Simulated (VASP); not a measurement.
Input of a VASP 6.6.1 run:

File POSCAR:

```
MgSe
1.0
    0.0000000000      2.9735414851      2.9735414851
    2.9735414851      0.0000000000      2.9735414851
    2.9735414851      2.9735414851      0.0000000000
Mg Se
1 1
Direct
    0.0000000000      0.0000000000      0.0000000000
    0.2500000000      0.2500000000      0.2500000000
```

File INCAR.step1:

```
SYSTEM = MgSe
PREC = Accurate ; ENCUT = 500
EDIFF = 1E-8 ; ISMEAR = 0
SIGMA = 0.01 ; LREAL = .False.
LASPH = .True. ; NELM = 80
ALGO = Normal ; LWAVE = .True.
LCHARG = .False. ; GGA = PE
```

Contents of INCAR.step2:

```
SYSTEM = MgSe
PREC = Accurate ; ENCUT = 500
EDIFF = 1E-8 ; ISMEAR = 0
SIGMA = 0.01 ; LREAL = .False.
LASPH = .True. ; NELM = 1
ALGO = Exact ; LWAVE = .True.
LCHARG = .False. ; GGA = PE
NBANDS = 64 ; LOPTICS = .True.
ISTART = 1
```

Contents of INCAR.step3:

```
SYSTEM = MgSe
PREC = Accurate ; ENCUT = 500
EDIFF = 1E-8 ; ISMEAR = 0
SIGMA = 0.01 ; LREAL = .False.
LASPH = .True. ; ALGO = EVGW0
LWAVE = .False. ; LCHARG = .False.
GGA = PE ; NELMGW = 1
NBANDS = 64 ; ENCUTGW = 80.0
NOMEGA = 48 ; PRECFOCK = Fast
ISTART = 1 ; NBANDSGW = 12
```

Contents of KPOINTS:

```
regular mesh
0
Gamma
  4 4 4
  0 0 0
```

Potentials or basis: VASP PAW PBE potentials, release 64 (Mg_GW, Se_GW).

Run with:

```console
$ cat potpaw_PBE.64/Mg_GW/POTCAR potpaw_PBE.64/Se_GW/POTCAR > POTCAR
$ cp INCAR.step1 INCAR
$ mpirun -np 1 vasp_std > vasp.out
$ cp INCAR.step2 INCAR
$ mpirun -np 1 vasp_std > vasp.out
$ cp INCAR.step3 INCAR
$ mpirun -np 1 vasp_std > vasp.out
```

Problem. Predict the quasiparticle gap.

Solution. 3.99 eV.

Problem. Predict the least direct quasiparticle gap.

Solution. 3.99 eV.

Problem. What does it give for the band gap on the k mesh, mean-field level?

Solution. 2.62 eV, direct.

Caveat: the k points lie up to 0.46 Å⁻¹ apart; bands, screening cutoff and mesh are small and nothing is extrapolated, so the quasiparticle values aren't converged.

Cost: the VASP run behind this (2 atoms in its input) needed 3.4 min of wall time on one MPI rank of Intel Xeon 8259CL. The host was shared with other jobs, which can slow a run.
